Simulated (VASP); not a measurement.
# FeCo (Pm-3m) in VASP: single point with PBE

Aim: the single point of FeCo with PBE.

Everything below comes from runs of VASP 6.6.1. Logs are shortened: lines on timing, memory, paths and dates and some standing lists are left out, and cuts for length are marked.

### Step 1. The cell of the first run

The structure is cubic, space group Pm-3m (No. 221). Conventional cell: a = 2.858 Å, b = 2.858 Å, c = 2.858 Å, α = 90.00°, β = 90.00°, γ = 90.00°. Co (site symmetry m-3m) has 8 Fe at 2.47 Å and 6 Co at 2.86 Å within 3.3 Å. Fe (site symmetry m-3m) has 8 Co at 2.47 Å and 6 Fe at 2.86 Å within 3.3 Å.

### Step 2. Single point, PBE

The input, INCAR:

```
SYSTEM = FeCo
PREC     = Accurate       ! precision mode
ENCUT    = 600            ! plane-wave cutoff, eV
EDIFF    = 1E-6           ! SCF threshold, eV
ISMEAR   = -1             ! smearing method
SIGMA    = 0.1            ! smearing width, eV
LREAL    = .FALSE.        ! projectors in reciprocal space
LASPH    = .TRUE.         ! aspherical terms in the spheres
NELM     = 120            ! most SCF steps
ALGO     = Normal         ! electronic algorithm
ISIF     = 2              ! what is computed and relaxed
LWAVE    = .FALSE.        ! write WAVECAR
LCHARG   = .FALSE.        ! write CHGCAR
GGA      = PE             ! functional
NBANDS   = 16             ! bands
GGA_COMPAT= .FALSE.
```

The input, KPOINTS:

```
Automatic mesh
0
G
  12 12 12
  0 0 0
```

The input, POSCAR:

```
FeCo
1.0
    2.8578720000      0.0000000000      0.0000000000
    0.0000000000      2.8578720000      0.0000000000
    0.0000000000      0.0000000000      2.8578720000
Co Fe
1 1
Direct
    0.0000000000      0.0000000000      0.0000000000
    0.5000000000      0.5000000000      0.5000000000
```

Potentials or basis: VASP PAW PBE potentials, release 64 (Co, Fe).

Command:

```
> cat potpaw_PBE.64/Co/POTCAR potpaw_PBE.64/Fe/POTCAR > POTCAR
> mpirun -np 1 vasp_std > vasp.out
```

OUTCAR:

```text
SYSTEM = FeCo
   PREC = Accurate
   ENCUT = 600
   EDIFF = 1E-6
   ISMEAR = -1
   LREAL = .FALSE.
   LASPH = .TRUE.
   NELM = 120
   ISIF = 2
   GGA = PE

 ion  position               nearest neighbor table
   1  0.000  0.000  0.000-   2 2.47   2 2.47   2 2.47   2 2.47   2 2.47   2 2.47   2 2.47   2 2.47

   2  0.500  0.500  0.500-   1 2.47   1 2.47   1 2.47   1 2.47   1 2.47   1 2.47   1 2.47   1 2.47

  LATTYP: Found a simple cubic cell.
 ALAT       =     2.8578720000

  Lattice vectors:

 A1 = (   2.8578720000,   0.0000000000,   0.0000000000)
 A2 = (   0.0000000000,   2.8578720000,   0.0000000000)
 A3 = (   0.0000000000,   0.0000000000,   2.8578720000)

Analysis of symmetry for initial positions (statically):
=====================================================================
 Subroutine PRICEL returns:
 Original cell was already a primitive cell.

 Routine SETGRP: Setting up the symmetry group for a
 simple cubic supercell.

 Subroutine GETGRP returns: Found 48 space group operations
 (whereof 48 operations were pure point group operations)
 out of a pool of 48 trial point group operations.

The static configuration has the point symmetry O_h .

Analysis of symmetry for dynamics (positions and initial velocities):
=====================================================================
 Subroutine PRICEL returns:
 Original cell was already a primitive cell.

 Routine SETGRP: Setting up the symmetry group for a
 simple cubic supercell.

 Subroutine GETGRP returns: Found 48 space group operations
 (whereof 48 operations were pure point group operations)
 out of a pool of 48 trial point group operations.

The dynamic configuration has the point symmetry O_h .

 Subroutine INISYM returns: Found 48 space group operations
 (whereof 48 operations are pure point group operations),
 and found     1 'primitive' translations

----------------------------------------------------------------------------------------

                                     Primitive cell

  volume of cell :      23.3415

  direct lattice vectors                    reciprocal lattice vectors
     2.857872000  0.000000000  0.000000000     0.349910703  0.000000000  0.000000000
     0.000000000  2.857872000  0.000000000     0.000000000  0.349910703  0.000000000
     0.000000000  0.000000000  2.857872000     0.000000000  0.000000000  0.349910703

  length of vectors
     2.857872000  2.857872000  2.857872000     0.349910703  0.349910703  0.349910703

  position of ions in fractional coordinates (direct lattice)
     0.000000000  0.000000000  0.000000000
     0.500000000  0.500000000  0.500000000

[... 77 lines left out ...]
   LREAL  =      F    real-space projection
   EDIFFG = 0.1E-04   stopping-criterion for IOM
   NSW    =      0    number of steps for IOM
   IBRION =     -1    ionic relax: 0-MD 1-quasi-New 2-CG
   NFREE  =      0    steps in history (QN), initial steepest desc. (CG)
   ISIF   =      2    stress and relaxation
   ISYM   =      2    0-nonsym 1-usesym 2-fastsym
   POTIM  = 0.5000    time-step for ionic-motion
   TEBEG  =    0.0;   TEEND  =   0.0 temperature during run
   PSTRESS=    0.0 pullay stress
   NELECT =      17.0000    total number of electrons
   NUPDOWN=      -1.0000    fix difference up-down
   EMIN   =  10.00;   EMAX   =-10.00  energy-range for DOS
   EFERMI =   0.00;   METHOD = LEGACY
   ISMEAR =    -1;   SIGMA  =   0.10  broadening in eV -4-tet -1-fermi 0-gaus
   EFERMI_NEDOS =   21; number of points for ismear=-14 and -15
   IALGO  =     38    algorithm
   IMIX   =      4    mixing-type and parameters
     AMIX     =   0.40;   BMIX     =  1.00
     AMIX_MAG =   1.60;   BMIX_MAG =  1.00
  volume/ion in A,a.u.               =      11.67        78.76
  Fermi-wavevector in a.u.,A,eV,Ry     =   1.472929  2.783431 29.518094  2.169519
  Thomas-Fermi vector in A             =   2.587884
   LORBIT       =      0    0 simple, 1 ext, 2 COOP (PROOUT), +10 PAW based schemes
   GGA     = PE    functional components
   LHFCALC =     F    Hartree Fock is set to
   AEXX    =    0.0000 exact exchange contribution
   IVDW    =     0    specifies the selected vdW correction
   LEPSILON=     F    determine dielectric tensor
   LRPA    =     F    only Hartree local field effects (RPA)
 non-spin polarized calculation
  energy-cutoff  :      600.00
  volume of cell :       23.34
 maximum number of plane-waves:       804
 NGX is ok and might be reduce to    24
   NGX = 11   NGY = 11   NGZ = 11

 number of electron      16.9999995 magnetization

 Free energy of the ion-electron system (eV)
  ---------------------------------------------------
  ext. energy  EPLUGINS =         0.00000000
  ---------------------------------------------------
  free energy    TOTEN  =       -14.28353049 eV

  energy without entropy =      -14.04115728  energy(sigma->0) =      -14.16234388

 E-fermi :   7.3103     XC(G=0): -13.0015

 val. band max:        7.3084464508   @ k =   0.5000   0.5000   0.1667
 cond. band min:       7.3110407272   @ k =   0.3333   0.2500   0.0833
 fundamental gap:      0.0025942764
 Fermi energy:         7.3102504158

 k-point     1 :       0.0000    0.0000    0.0000
  band No.  band energies     occupation
      1      -0.9519      2.00000
      2       3.4893      2.00000
      3       3.4893      2.00000
      4       5.7419      2.00000
      5       5.7419      2.00000
      6       5.7419      2.00000
[... 433 lines left out ...]
      3       4.8982      2.00000
      4       5.0961      2.00000
      5       5.7155      2.00000
      6       6.1206      1.99999
[... 8 lines left out ...]
     15      24.3499      0.00000
     16      25.1104      0.00000

 [... further k-points ...]

------------------------ aborting loop because EDIFF is reached ----------------------------------------

  FORCE on cell =-STRESS in cart. coord.  units (eV):
  Direction    XX          YY          ZZ          XY          YZ          ZX
  --------------------------------------------------------------------------------------
  -------------------------------------------------------------------------------------
  Total       -2.9086166     -2.9086166     -2.9086166     -0.0000000     -0.0000000      0.0000000
  in kB     -199.6497393   -199.6497393   -199.6497393     -0.0000000     -0.0000000      0.0000000
  external PRESSURE =    -199.6497393 kB  Pullay stress =       0.0000000 kB

 VOLUME and BASIS-vectors are now :
 -----------------------------------------------------------------------------
  energy-cutoff  :      600.00
  volume of cell :       23.34
      direct lattice vectors                 reciprocal lattice vectors
     2.857872000  0.000000000  0.000000000     0.349910703  0.000000000  0.000000000
     0.000000000  2.857872000  0.000000000     0.000000000  0.349910703  0.000000000
     0.000000000  0.000000000  2.857872000     0.000000000  0.000000000  0.349910703

 POSITION                                       TOTAL-FORCE (eV/Angst)
 -----------------------------------------------------------------------------------
      0.00000      0.00000      0.00000         0.000000      0.000000      0.000000
      1.42894      1.42894      1.42894         0.000000      0.000000      0.000000
 -----------------------------------------------------------------------------------
    total drift:                                0.000000      0.000000     -0.000000

  FREE ENERGIE OF THE ION-ELECTRON SYSTEM (eV)
  ---------------------------------------------------
  free  energy   TOTEN  =       -14.2835304894 eV

  energy  without entropy=      -14.0411572762  energy(sigma->0) =      -14.16234388
```

OSZICAR:

```text
N       E                     dE             d eps       ncg     rms          rms(c)
DAV:   1     0.811005374965E+02    0.81101E+02   -0.79083E+03  2752   0.145E+03
DAV:   2    -0.146329951578E+02   -0.95734E+02   -0.86892E+02  2704   0.241E+02
DAV:   3    -0.170025654719E+02   -0.23696E+01   -0.22710E+01  3168   0.528E+01
DAV:   4    -0.170379851664E+02   -0.35420E-01   -0.35388E-01  3784   0.493E+00
DAV:   5    -0.170383309458E+02   -0.34578E-03   -0.34569E-03  3376   0.441E-01    0.145E+01
DAV:   6    -0.170131476429E+02    0.25183E-01   -0.16191E+01  2808   0.849E+01    0.247E+01
DAV:   7    -0.186219065762E+02   -0.16088E+01   -0.14105E+01  3384   0.110E+02    0.236E+01
DAV:   8    -0.143936473630E+02    0.42283E+01   -0.25665E+00  3480   0.524E+01    0.480E+00
DAV:   9    -0.142926414909E+02    0.10101E+00   -0.31649E-01  3888   0.105E+01    0.109E+00
DAV:  10    -0.142874726115E+02    0.51689E-02   -0.28484E-02  3640   0.310E+00    0.832E-01
DAV:  11    -0.142835701037E+02    0.39025E-02   -0.33391E-03  4176   0.143E+00    0.203E-01
DAV:  12    -0.142836024716E+02   -0.32368E-04   -0.47364E-04  4136   0.509E-01    0.140E-01
DAV:  13    -0.142835396425E+02    0.62829E-04   -0.40594E-05  4016   0.155E-01    0.477E-02
DAV:  14    -0.142835303852E+02    0.92574E-05   -0.14157E-05  3888   0.103E-01    0.131E-02
DAV:  15    -0.142835304894E+02   -0.10425E-06   -0.12000E-06  1456   0.213E-02
   1 F= -.14283530E+02 E0= -.14162344E+02  d E =-.242373E+00
```

Wall time 26 s (1 thread of Intel Xeon Platinum 8259CL at 2.50GHz (Skylake/Cascade Lake), shared host); peak memory 0.16 GiB.

Results:

- Free energy: -14.2835 eV
- Pressure: -20.0 GPa

Caveat: the run has no spin polarisation. Spin polarisation is off, so any magnetic state and its effect on volume and gap are missing.
